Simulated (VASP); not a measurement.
# SnC4 (P-43m) in VASP: relaxation of cell and atoms with PBE

Aim: the relaxation of cell and atoms of SnC4 with PBE.

Program: VASP 6.6.1. These are calculated values, not measurements. Logs are shortened: lines on timing, memory, paths and dates and some standing lists are left out, and cuts for length are marked.

**1. The cell of the first run**

It takes space group P-43m (No. 215, cubic). Conventional cell: a = 4.600 Å, b = 4.600 Å, c = 4.600 Å, α = 90.00°, β = 90.00°, γ = 90.00°. Sn (site symmetry -43m) has 4 C at 1.94 Å within 2.6 Å. C (site symmetry 3m) has 1 Sn at 1.94 Å within 2.6 Å.

The cell was generated, and may not be a known phase.

**2. Relaxation of cell and atoms, PBE**

The input, INCAR:

```
  PREC = Accurate
  ENCUT = 600
  EDIFF = 1E-7
  ISMEAR = 0
  SIGMA = 0.2
  LREAL = False
  LASPH = True
  NELM = 120
  ALGO = Normal
  ISIF = 3
  LWAVE = False
  LCHARG = False
  GGA = PE
  IBRION = 2
  NSW = 36
  EDIFFG = -0.08
  GGA_COMPAT = False
  NELMIN = 4
```

The input, KPOINTS:

```
Automatic mesh
0
Gamma
  4 4 4
```

The input, POSCAR:

```
SnC4
1.0
    4.6002050200      0.0000000000      0.0000000000
    0.0000000000      4.6002050200      0.0000000000
    0.0000000000      0.0000000000      4.6002050200
Sn C
1 4
Direct
    0.0000000000      0.0000000000      0.0000000000
    0.2437810800      0.7562189200      0.7562189200
    0.7562189200      0.2437810800      0.7562189200
    0.7562189200      0.7562189200      0.2437810800
    0.2437810800      0.2437810800      0.2437810800
```

Potentials or basis: VASP PAW PBE potentials, release 64 (Sn_d, C).

Launch:

```sh
$ cat potpaw_PBE.64/Sn_d/POTCAR potpaw_PBE.64/C/POTCAR > POTCAR
$ mpirun -np 1 vasp_std > vasp.out
```

OUTCAR:

```text
PREC = Accurate
   ENCUT = 600
   EDIFF = 1E-7
   ISMEAR = 0
   LREAL = False
   LASPH = True
   NELM = 120
   ISIF = 3
   GGA = PE
   IBRION = 2
   NSW = 36
   EDIFFG = -0.08
   NELMIN = 4

 ion  position               nearest neighbor table
   1  0.000  0.000  0.000-   2 1.94   3 1.94   4 1.94   5 1.94
   2  0.244  0.756  0.756-   1 1.94
   3  0.756  0.244  0.756-   1 1.94
   4  0.756  0.756  0.244-   1 1.94
   5  0.244  0.244  0.244-   1 1.94

  LATTYP: Found a simple cubic cell.
 ALAT       =     4.6002050200

  Lattice vectors:

 A1 = (   4.6002050200,   0.0000000000,   0.0000000000)
 A2 = (   0.0000000000,   4.6002050200,   0.0000000000)
 A3 = (   0.0000000000,   0.0000000000,   4.6002050200)

Analysis of symmetry for initial positions (statically):
=====================================================================
 Subroutine PRICEL returns:
 Original cell was already a primitive cell.

 Routine SETGRP: Setting up the symmetry group for a
 simple cubic supercell.

 Subroutine GETGRP returns: Found 24 space group operations
 (whereof 24 operations were pure point group operations)
 out of a pool of 48 trial point group operations.

The static configuration has the point symmetry T_d .

Analysis of symmetry for dynamics (positions and initial velocities):
=====================================================================
 Subroutine PRICEL returns:
 Original cell was already a primitive cell.

 Routine SETGRP: Setting up the symmetry group for a
 simple cubic supercell.

 Subroutine GETGRP returns: Found 24 space group operations
 (whereof 24 operations were pure point group operations)
 out of a pool of 48 trial point group operations.

The dynamic configuration has the point symmetry T_d .

 Subroutine INISYM returns: Found 24 space group operations
 (whereof 24 operations are pure point group operations),
 and found     1 'primitive' translations

----------------------------------------------------------------------------------------

                                     Primitive cell

  volume of cell :      97.3490

  direct lattice vectors                    reciprocal lattice vectors
     4.600205020  0.000000000  0.000000000     0.217381616  0.000000000  0.000000000
     0.000000000  4.600205020  0.000000000     0.000000000  0.217381616  0.000000000
[... 69 lines left out ...]
   ICHARG =      2    charge: 1-file 2-atom 10-const
   ISPIN  =      1    spin polarized calculation?
   LNONCOLLINEAR =      F non collinear calculations
   LSORBIT =      F    spin-orbit coupling
   LASPH  =      T    aspherical Exc in radial PAW
   ENCUT  =  600.0 eV  44.10 Ry    6.64 a.u.   9.19  9.19  9.19*2*pi/ulx,y,z
   NELM   =    120;   NELMIN=  4; NELMDL= -5     # of ELM steps
   EDIFF  = 0.1E-06   stopping-criterion for ELM
   LREAL  =      F    real-space projection
   EDIFFG = -.8E-01   stopping-criterion for IOM
   NSW    =     36    number of steps for IOM
   IBRION =      2    ionic relax: 0-MD 1-quasi-New 2-CG
   NFREE  =      1    steps in history (QN), initial steepest desc. (CG)
   ISIF   =      3    stress and relaxation
   ISYM   =      2    0-nonsym 1-usesym 2-fastsym
   POTIM  = 0.5000    time-step for ionic-motion
   TEBEG  =    0.0;   TEEND  =   0.0 temperature during run
   PSTRESS=    0.0 pullay stress
   NELECT =      30.0000    total number of electrons
   NUPDOWN=      -1.0000    fix difference up-down
   EMIN   =  10.00;   EMAX   =-10.00  energy-range for DOS
   EFERMI =   0.00;   METHOD = LEGACY
   ISMEAR =     0;   SIGMA  =   0.20  broadening in eV -4-tet -1-fermi 0-gaus
   EFERMI_NEDOS =   21; number of points for ismear=-14 and -15
   IALGO  =     38    algorithm
   IMIX   =      4    mixing-type and parameters
     AMIX     =   0.40;   BMIX     =  1.00
     AMIX_MAG =   1.60;   BMIX_MAG =  1.00
  volume/ion in A,a.u.               =      19.47       131.39
  Fermi-wavevector in a.u.,A,eV,Ry     =   1.105787  2.089634 16.636720  1.222764
  Thomas-Fermi vector in A             =   2.242279
   LORBIT       =      0    0 simple, 1 ext, 2 COOP (PROOUT), +10 PAW based schemes
   GGA     = PE    functional components
   LHFCALC =     F    Hartree Fock is set to
   AEXX    =    0.0000 exact exchange contribution
   IVDW    =     0    specifies the selected vdW correction
   LEPSILON=     F    determine dielectric tensor
   LRPA    =     F    only Hartree local field effects (RPA)
 conjugate gradient relaxation of ions
 non-spin polarized calculation
 Gauss-broadening in eV      SIGMA  =   0.20
  energy-cutoff  :      600.00
  volume of cell :       97.35
 maximum number of plane-waves:      3294
 NGX is ok and might be reduce to    40

--------------------------------------- Ionic step        1  -------------------------------------------

 number of electron      29.9999995 magnetization

 Free energy of the ion-electron system (eV)
  ---------------------------------------------------
  ext. energy  EPLUGINS =         0.00000000
  ---------------------------------------------------
  free energy    TOTEN  =       -15.39748046 eV

  energy without entropy =      -15.31744507  energy(sigma->0) =      -15.35746277

------------------------ aborting loop because EDIFF is reached ----------------------------------------

  FORCE on cell =-STRESS in cart. coord.  units (eV):
  Direction    XX          YY          ZZ          XY          YZ          ZX
  --------------------------------------------------------------------------------------
  -------------------------------------------------------------------------------------
  Total        6.0498177      6.0498177      6.0498177     -0.0000000     -0.0000000     -0.0000000
  in kB       99.5683493     99.5683493     99.5683493     -0.0000000     -0.0000000     -0.0000000
  external PRESSURE =      99.5683493 kB  Pullay stress =       0.0000000 kB
[... 543 lines left out ...]
      6     -12.0437      2.00000
[... 11 lines left out ...]
     18      15.4227      0.00000
     19      15.4228      0.00000

[... ionic steps 4 to 16 ...]

--------------------------------------- Ionic step       17  -------------------------------------------

 number of electron      30.0000000 magnetization

------------------------ aborting loop because EDIFF is reached ----------------------------------------
[... 73 lines left out ...]
--------------------------------------- Ionic step       19  -------------------------------------------

 number of electron      30.0000003 magnetization

 Free energy of the ion-electron system (eV)
  ---------------------------------------------------
  ext. energy  EPLUGINS =         0.00000000
  ---------------------------------------------------
  free energy    TOTEN  =       -31.41246509 eV

  energy without entropy =      -31.38553985  energy(sigma->0) =      -31.39900247

 E-fermi :   8.5512     XC(G=0): -11.5520

 val. band max:        8.4992219957   @ k =   0.5000   0.5000   0.2500
 cond. band min:       8.5600214982   @ k =   0.5000   0.5000   0.2500
 fundamental gap:      0.0607995025
 Fermi energy:         8.5512266971
[... 250 lines left out ...]
  FREE ENERGIE OF THE ION-ELECTRON SYSTEM (eV)
  ---------------------------------------------------
  free  energy   TOTEN  =       -31.4124650859 eV

  energy  without entropy=      -31.3855398473  energy(sigma->0) =      -31.39900247

 reached required accuracy - stopping structural energy minimisation
```

CONTCAR:

```text
SnC4
   1.00000000000000
     3.7323690984063749    0.0000000000000001   -0.0000000000000000
     0.0000000000000000    3.7323690984063758   -0.0000000000000000
    -0.0000000000000000   -0.0000000000000000    3.7323690984063758
  Sn              C
     1     4
Direct
     0.0000000000000000    0.0000000000000000    0.0000000000000000
     0.3560339155381185    0.6439660844618814    0.6439660844618814
     0.6439660844618815    0.3560339155381185    0.6439660844618814
     0.6439660844618814    0.6439660844618815    0.3560339155381185
     0.3560339155381186    0.3560339155381186    0.3560339155381186

  0.00000000E+00  0.00000000E+00  0.00000000E+00
  0.00000000E+00  0.00000000E+00  0.00000000E+00
  0.00000000E+00  0.00000000E+00  0.00000000E+00
  0.00000000E+00  0.00000000E+00  0.00000000E+00
  0.00000000E+00  0.00000000E+00  0.00000000E+00
```

Wall time 6.1 min (1 thread of Intel Xeon 8481C, shared host); peak memory 0.26 GiB.

Results:

```
Free energy                           : -31.4125 eV
Relaxed volume                        : 10.40 Å³/atom
Relaxed cell                          : a = 3.732 Å, b = 3.732 Å, c = 3.732 Å, α = 90.00°, β = 90.00°, γ = 90.00°
Space group after relaxing (to 0.1 Å) : P-43m (No. 215)
Pressure after relaxing               : -0.1 GPa
Largest force after relaxing          : 0.050 eV/Å
Band gap on the k mesh                : zero (bands 15 and 16 overlap by 0.04 eV)
```

Forces on the atoms (eV/Å):
```
Sn   0.000  0.000  0.000
C    0.029 -0.029 -0.029
C   -0.029  0.029 -0.029
C   -0.029 -0.029  0.029
C    0.029  0.029  0.029
```

Final structure:
```
Sn C
1.0
     3.73237    0.00000    0.00000
     0.00000    3.73237    0.00000
     0.00000    0.00000    3.73237
Sn C
1 4
Direct
  0.00000 0.00000 0.00000
  0.35603 0.64397 0.64397
  0.64397 0.35603 0.64397
  0.64397 0.64397 0.35603
  0.35603 0.35603 0.35603
```

Caveat: the volume moved by over 15 % at a fixed basis, so the end points are rough; semilocal functionals underestimate gaps, and a narrow one can read as zero; spin-orbit coupling is left out, which moves the levels of the heavy elements; the relaxation stopped at a loose force limit of 0.08 eV/Å, so its end isn't a converged minimum.

The gap in the log of VASP goes by the Fermi energy; the results here count the filled bands.